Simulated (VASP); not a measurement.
# Lu: single point with PBEsol

Lu:

```
Lu
1.0
    -2.22166    1.81944    1.62498
     1.81944   -2.22166    1.62498
     3.98354    3.98354   -2.36163
Lu
2
Direct
  0.95837 0.04163 0.00000
  0.79163 0.20837 0.50000
```

```yaml
Program: VASP 6.6.1
Task: single point
Functional: PBEsol
Potentials_or_basis: VASP PAW PBE potentials, release 64 (Lu)
Cutoff: 520 eV
k_mesh: 14 × 14 × 7
Occupations: fermi-dirac, width 0.1 eV
Spin: no spin polarisation
```

```yaml
Pressure: 8.1 GPa
Band_gap_on_the_k_mesh: zero (bands 25 and 26 overlap by 2.06 eV)
```

Forces on the atoms (eV/Å):
```
Lu  -0.002  0.002  0.000
Lu   0.002 -0.002  0.000
```

Stress tensor (GPa, compression positive):
```
8.11 0.09 0.01
0.09 8.11 0.01
0.01 0.01 8.04
```

Levels at points of the mesh, in eV from the Fermi level:
| k point | band 22 | band 23 | band 24 | band 25 | band 26 | band 27 | band 28 | band 29 |
| --- | --- | --- | --- | --- | --- | --- | --- | --- |
| (0.00, 0.00, 0.00) | -4.52 | -4.51 | -2.75 | 1.41 | 2.31 | 2.31 | 2.86 | 3.23 |
| (0.50, 0.00, 0.00) | -4.55 | -2.45 | -2.45 | 0.10 | 0.10 | 1.91 | 1.91 | 3.80 |
| (0.50, 0.50, 0.00) | -4.52 | -2.45 | -1.77 | -1.18 | -0.05 | 1.89 | 1.98 | 2.83 |

Run time: 15 min on 1 thread of Intel Xeon 8481C, with other jobs on the host, peak memory 0.57 GiB.

Caveat: the cell stands under pressure; the PAW data sets were made with another functional, which shifts forces and pressure a little; spin-orbit coupling is left out, which moves the levels of the heavy elements.
